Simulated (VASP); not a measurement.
# LiAl3O (I4mm) in VASP: single point with PBE

Aim: the single point of LiAl3O with PBE.

All numbers are computed with VASP 6.6.1; they aren't measurements. Logs are shortened: lines on timing, memory, paths and dates and some standing lists are left out, and cuts for length are marked.

## Step 1: The cell of the first run

It takes space group I4mm (No. 107, tetragonal). The conventional cell has a = 4.816 Å, b = 4.816 Å, c = 6.149 Å, α = 90.00°, β = 90.00°, γ = 90.00°. Li (site symmetry 4mm) has 1 O at 1.79 Å within 2.4 Å. Within 2.4 Å of Al (site symmetry 4mm) lie 1 O at 1.79 Å. Al (site symmetry 2mm) has 2 O at 2.41 Å and 6 Al at 2.67 to 3.08 Å and 4 Li at 2.79 to 2.93 Å within 3.2 Å. Within 2.5 Å of O (site symmetry 4mm) lie 5 Al at 1.79 to 2.41 Å and 1 Li at 1.79 Å.

The cell was generated, and may not be a known phase.

## Step 2: Single point, PBE

The input, INCAR:

```
SYSTEM = LiAl3O
ALGO = Normal
EDIFF = 1E-6
ENCUT = 750
GGA = PE
GGA_COMPAT = .FALSE.
ISIF = 2
ISMEAR = 0
LASPH = .TRUE.
LCHARG = .FALSE.
LREAL = .FALSE.
LWAVE = .FALSE.
NBANDS = 17
NELM = 120
PREC = Accurate
SIGMA = 0.2
```

The input, KPOINTS:

```
k-points
0
G
  6 6 6
  0 0 0
```

The input, POSCAR:

```
LiAl3O
1.0
   -2.4081307888      2.4081307888      3.0744720213
    2.4081307888     -2.4081307888      3.0744720213
    2.4081307888      2.4081307888     -3.0744720213
Li Al O
1 3 1
Direct
   -0.0024355703     -0.0024355703      0.0000000000
    0.4153399962      0.4153399962      0.0000000000
    0.2263310512      0.7263310512      0.5000000000
    0.7263310512      0.2263310512      0.5000000000
    0.7058354818      0.7058354818      0.0000000000
```

Potentials or basis: VASP PAW PBE potentials, release 64 (Li_sv, Al, O).

Command:

```bash
$ cat potpaw_PBE.64/Li_sv/POTCAR potpaw_PBE.64/Al/POTCAR potpaw_PBE.64/O/POTCAR > POTCAR
$ mpirun -np 1 vasp_std > vasp.out
```

OUTCAR:

```text
SYSTEM = LiAl3O
   EDIFF = 1E-6
   ENCUT = 750
   GGA = PE
   ISIF = 2
   ISMEAR = 0
   LASPH = .TRUE.
   LREAL = .FALSE.
   NELM = 120
   PREC = Accurate

 ion  position               nearest neighbor table
   1  0.998  0.998  0.000-   5 1.79   2 2.57   3 2.79   4 2.79   4 2.79   3 2.79   4 2.93   3 2.93
                             4 2.93   3 2.93
   2  0.415  0.415  0.000-   5 1.79   1 2.57   4 2.67   3 2.67   3 2.67   4 2.67   3 3.08   4 3.08
                             3 3.08   4 3.08
   3  0.226  0.726  0.500-   5 2.41   5 2.41   2 2.67   2 2.67   1 2.79   1 2.79   1 2.93   1 2.93
                             4 3.07   4 3.07   2 3.08   2 3.08
   4  0.726  0.226  0.500-   5 2.41   5 2.41   2 2.67   2 2.67   1 2.79   1 2.79   1 2.93   1 2.93
                             3 3.07   3 3.07   2 3.08   2 3.08
   5  0.706  0.706  0.000-   2 1.79   1 1.79   3 2.41   4 2.41   3 2.41   4 2.41

  LATTYP: Found a body centered tetragonal cell.
 ALAT       =     4.8162615776
 C/A-ratio  =     1.2767047519

  Lattice vectors:

 A1 = (  -2.4081307888,   2.4081307888,   3.0744720213)
 A2 = (   2.4081307888,  -2.4081307888,   3.0744720213)
 A3 = (   2.4081307888,   2.4081307888,  -3.0744720213)

Analysis of symmetry for initial positions (statically):
=====================================================================
 Subroutine PRICEL returns:
 Original cell was already a primitive cell.

 Routine SETGRP: Setting up the symmetry group for a
 body centered tetragonal supercell.

 Subroutine GETGRP returns: Found  8 space group operations
 (whereof  8 operations were pure point group operations)
 out of a pool of 16 trial point group operations.

The static configuration has the point symmetry C_4v.

Analysis of symmetry for dynamics (positions and initial velocities):
=====================================================================
 Subroutine PRICEL returns:
 Original cell was already a primitive cell.

 Routine SETGRP: Setting up the symmetry group for a
 body centered tetragonal supercell.

 Subroutine GETGRP returns: Found  8 space group operations
 (whereof  8 operations were pure point group operations)
 out of a pool of 16 trial point group operations.

The dynamic configuration has the point symmetry C_4v.

 Subroutine INISYM returns: Found  8 space group operations
 (whereof  8 operations are pure point group operations),
 and found     1 'primitive' translations

----------------------------------------------------------------------------------------

                                     Primitive cell

  volume of cell :      71.3166

  direct lattice vectors                    reciprocal lattice vectors
    -2.408130789  2.408130789  3.074472021     0.000000000  0.207629919  0.162629550
     2.408130789 -2.408130789  3.074472021     0.207629919  0.000000000  0.162629550
     2.408130789  2.408130789 -3.074472021     0.207629919  0.207629919  0.000000000

  length of vectors
     4.588089581  4.588089581  4.588089581     0.263739556  0.263739556  0.293633047

  position of ions in fractional coordinates (direct lattice)
     0.997564430  0.997564430  0.000000000
     0.415339996  0.415339996  0.000000000
     0.226331051  0.726331051  0.500000000
     0.726331051  0.226331051  0.500000000
     0.705835482  0.705835482  0.000000000

  ion indices of the primitive-cell ions
   primitive index   ion index
                 1           1
                 2           2
                 3           3
                 4           4
                 5           5

----------------------------------------------------------------------------------------

 KPOINTS: k-points

Automatic generation of k-mesh.
 Grid dimensions read from file:
 generate k-points for:    6    6    6

 Generating k-lattice:

  Cartesian coordinates                     Fractional coordinates (reciprocal lattice)
     0.000000000  0.034604986  0.027104925     0.166666667  0.000000000  0.000000000
     0.034604986  0.000000000  0.027104925     0.000000000  0.166666667  0.000000000
     0.034604986  0.034604986  0.000000000     0.000000000  0.000000000  0.166666667

  Length of vectors
     0.043956593  0.043956593  0.048938841

  Shift w.r.t. Gamma in fractional coordinates (k-lattice)
     0.000000000  0.000000000  0.000000000

 Subroutine IBZKPT returns following result:
 ===========================================

 Found     30 irreducible k-points:

 Following reciprocal coordinates:
            Coordinates               Weight
  0.000000  0.000000  0.000000      1.000000
  0.166667  0.000000  0.000000      8.000000
  0.333333  0.000000 -0.000000      8.000000
  0.500000  0.000000  0.000000      4.000000
  0.166667  0.166667  0.000000      8.000000
  0.333333  0.166667 -0.000000     16.000000
[... 16 lines left out ...]
 -0.333333 -0.333333  0.166667      8.000000
 -0.166667 -0.333333  0.166667      8.000000
 [... further k-points ...]
   k-points           NKPTS =     30   k-points in BZ     NKDIM =     30   number of bands    NBANDS=     17
   number of dos      NEDOS =    301   number of ions     NIONS =      5
   total plane-waves  NPLWV =  74088
   dimension x,y,z NGX =    42 NGY =   42 NGZ =   42
   dimension x,y,z NGXF=    84 NGYF=   84 NGZF=   84
   ions per type =               1   3   1
   NGX,Y,Z   is equivalent  to a cutoff of  15.22, 15.22, 15.22 a.u.
   NGXF,Y,Z  is equivalent  to a cutoff of  30.44, 30.44, 30.44 a.u.
 SYSTEM =  LiAl3O
   PREC   = accura    normal or accurate (medium, high low for compatibility)
   ISTART =      0    job   : 0-new  1-cont  2-samecut
   ICHARG =      2    charge: 1-file 2-atom 10-const
   ISPIN  =      1    spin polarized calculation?
   LNONCOLLINEAR =      F non collinear calculations
   LSORBIT =      F    spin-orbit coupling
   LASPH  =      T    aspherical Exc in radial PAW
   ENCUT  =  750.0 eV  55.12 Ry    7.42 a.u.  10.25 10.25 10.25*2*pi/ulx,y,z
   NELM   =    120;   NELMIN=  2; NELMDL= -5     # of ELM steps
   EDIFF  = 0.1E-05   stopping-criterion for ELM
   LREAL  =      F    real-space projection
   EDIFFG = 0.1E-04   stopping-criterion for IOM
   NSW    =      0    number of steps for IOM
   IBRION =     -1    ionic relax: 0-MD 1-quasi-New 2-CG
   NFREE  =      0    steps in history (QN), initial steepest desc. (CG)
   ISIF   =      2    stress and relaxation
   ISYM   =      2    0-nonsym 1-usesym 2-fastsym
   POTIM  = 0.5000    time-step for ionic-motion
   TEBEG  =    0.0;   TEEND  =   0.0 temperature during run
   PSTRESS=    0.0 pullay stress
   NELECT =      18.0000    total number of electrons
   NUPDOWN=      -1.0000    fix difference up-down
   EMIN   =  10.00;   EMAX   =-10.00  energy-range for DOS
   EFERMI =   0.00;   METHOD = LEGACY
   ISMEAR =     0;   SIGMA  =   0.20  broadening in eV -4-tet -1-fermi 0-gaus
   EFERMI_NEDOS =   21; number of points for ismear=-14 and -15
   IALGO  =     38    algorithm
   IMIX   =      4    mixing-type and parameters
     AMIX     =   0.40;   BMIX     =  1.00
     AMIX_MAG =   1.60;   BMIX_MAG =  1.00
  volume/ion in A,a.u.               =      14.26        96.25
  Fermi-wavevector in a.u.,A,eV,Ry     =   1.034591  1.955094 14.563389  1.070379
  Thomas-Fermi vector in A             =   2.168894
   LORBIT       =      0    0 simple, 1 ext, 2 COOP (PROOUT), +10 PAW based schemes
   GGA     = PE    functional components
   LHFCALC =     F    Hartree Fock is set to
   AEXX    =    0.0000 exact exchange contribution
   IVDW    =     0    specifies the selected vdW correction
   LEPSILON=     F    determine dielectric tensor
   LRPA    =     F    only Hartree local field effects (RPA)
 non-spin polarized calculation
 Gauss-broadening in eV      SIGMA  =   0.20
  energy-cutoff  :      750.00
  volume of cell :       71.32
 maximum number of plane-waves:      3357
 NGX is ok and might be reduce to    42
   NGX = 21   NGY = 21   NGZ = 21

 number of electron      17.9999999 magnetization

 Free energy of the ion-electron system (eV)
  ---------------------------------------------------
  ext. energy  EPLUGINS =         0.00000000
  ---------------------------------------------------
  free energy    TOTEN  =       -21.44966299 eV

  energy without entropy =      -21.42688073  energy(sigma->0) =      -21.43827186

 E-fermi :   6.4133     XC(G=0):  -9.8537

 val. band max:        6.3763333262   @ k =   0.3333   0.1667   0.1667
 cond. band min:       6.4550436928   @ k =  -0.1667  -0.1667   0.1667
 fundamental gap:      0.0787103666
 Fermi energy:         6.4132696571

 k-point     1 :       0.0000    0.0000    0.0000
  band No.  band energies     occupation
      1     -39.4706      2.00000
      2     -13.1389      2.00000
      3      -1.9574      2.00000
      4       0.5719      2.00000
      5       0.9455      2.00000
      6       0.9455      2.00000
[... 9 lines left out ...]
     16      12.5882      0.00000
     17      12.5882      0.00000

 k-point     2 :       0.1667    0.0000    0.0000
  band No.  band energies     occupation
      1     -39.4705      2.00000
      2     -13.1253      2.00000
      3      -1.9364      2.00000
      4       0.5249      2.00000
      5       0.8784      2.00000
      6       1.0327      2.00000
[... 9 lines left out ...]
     16      11.8537      0.00000
     17      13.0710      0.00000

 k-point     3 :       0.3333    0.0000   -0.0000
  band No.  band energies     occupation
      1     -39.4705      2.00000
      2     -13.0980      2.00000
      3      -1.8489      2.00000
      4       0.4510      2.00000
      5       0.7557      2.00000
      6       0.9721      2.00000
[... 9 lines left out ...]
     16      12.7735      0.00000
     17      14.5065      0.00000

 k-point     4 :       0.5000    0.0000    0.0000
  band No.  band energies     occupation
      1     -39.4704      2.00000
      2     -13.0842      2.00000
      3      -1.7740      2.00000
      4       0.4160      2.00000
      5       0.6993      2.00000
      6       0.7896      2.00000
[... 9 lines left out ...]
     16      13.5752      0.00000
     17      13.9718      0.00000
[... 343 lines left out ...]
      1     -39.4704      2.00000
      2     -13.0801      2.00000
      3      -1.5917      2.00000
      4      -0.0759      2.00000
      5       0.5291      2.00000
      6       1.3237      2.00000
[... 9 lines left out ...]
     16      13.8631      0.00000
     17      14.2676      0.00000

 k-point    23 :      -0.3333   -0.3333    0.1667
  band No.  band energies     occupation
      1     -39.4704      2.00000
      2     -13.0807      2.00000
      3      -1.4089      2.00000
      4      -0.2758      2.00000
      5       0.3691      2.00000
      6       1.6016      2.00000
[... 9 lines left out ...]
     16      13.5799      0.00000
     17      14.5357      0.00000

 k-point    24 :      -0.1667   -0.3333    0.1667
  band No.  band energies     occupation
      1     -39.4705      2.00000
      2     -13.0993      2.00000
      3      -1.6540      2.00000
      4       0.3470      2.00000
      5       0.5540      2.00000
      6       1.0218      2.00000
[... 9 lines left out ...]
     16      13.1445      0.00000
     17      13.3903      0.00000

 [... further k-points ...]
[... 5 lines left out ...]
  --------------------------------------------------------------------------------------
  -------------------------------------------------------------------------------------
  Total        0.0109378      0.0109378      0.2533462      0.0000000      0.0000000      0.0000000
  in kB        0.2457257      0.2457257      5.6915992      0.0000000      0.0000000      0.0000000
  external PRESSURE =       2.0610168 kB  Pullay stress =       0.0000000 kB

 VOLUME and BASIS-vectors are now :
 -----------------------------------------------------------------------------
  energy-cutoff  :      750.00
  volume of cell :       71.32
      direct lattice vectors                 reciprocal lattice vectors
    -2.408130789  2.408130789  3.074472021     0.000000000  0.207629919  0.162629550
     2.408130789 -2.408130789  3.074472021     0.207629919  0.000000000  0.162629550
     2.408130789  2.408130789 -3.074472021     0.207629919  0.207629919  0.000000000

 POSITION                                       TOTAL-FORCE (eV/Angst)
 -----------------------------------------------------------------------------------
      0.00000      0.00000      6.13397         0.000000      0.000000     -0.001551
      0.00000      0.00000      2.55390         0.000000      0.000000      0.030140
      2.40813      0.00000      1.39170        -0.000000     -0.000000     -0.012075
      0.00000      2.40813      1.39170        -0.000000     -0.000000     -0.012075
      0.00000      0.00000      4.34014         0.000000      0.000000     -0.004438
 -----------------------------------------------------------------------------------
    total drift:                                0.000001      0.000001     -0.000166

  FREE ENERGIE OF THE ION-ELECTRON SYSTEM (eV)
  ---------------------------------------------------
  free  energy   TOTEN  =       -21.4496629899 eV

  energy  without entropy=      -21.4268807302  energy(sigma->0) =      -21.43827186
```

It took 77 s on 1 thread of Intel Xeon 8481C, shared host; peak memory 0.27 GiB.

Results:

```yaml
Free_energy: -21.4497 eV
Pressure: 0.2 GPa
Largest_force: 0.030 eV/Å
Band_gap_on_the_k_mesh: zero (bands 9 and 10 overlap by 1.52 eV)
```

Forces on the atoms (eV/Å):
```
Li   0.000  0.000 -0.002
Al   0.000  0.000  0.030
Al   0.000  0.000 -0.012
Al   0.000  0.000 -0.012
O    0.000  0.000 -0.004
```

Stress tensor (GPa, compression positive):
```
0.02 0.00 0.00
0.00 0.02 0.00
0.00 0.00 0.57
```

Levels at points of the mesh, in eV from the Fermi level:
```csv
k point,band 5,band 6,band 7,band 8,band 9,band 10,band 11,band 12,band 13,band 14
"(0.00, 0.00, 0.00)",-5.47,-5.47,-0.60,-0.48,-0.48,0.06,1.31,1.31,1.39,3.38
"(0.50, 0.00, 0.00)",-5.71,-5.62,-3.47,-1.58,-0.89,1.15,2.31,2.66,2.84,6.25
"(0.50, 0.50, 0.00)",-6.08,-4.88,-3.21,-2.45,-0.71,0.84,1.34,4.09,5.78,7.00
"(0.50, 0.50, 0.50)",-6.30,-5.05,-4.07,-2.51,-0.86,-0.86,2.52,5.55,5.55,6.40
```

The gap in the log of VASP goes by the Fermi energy; the results here count the filled bands.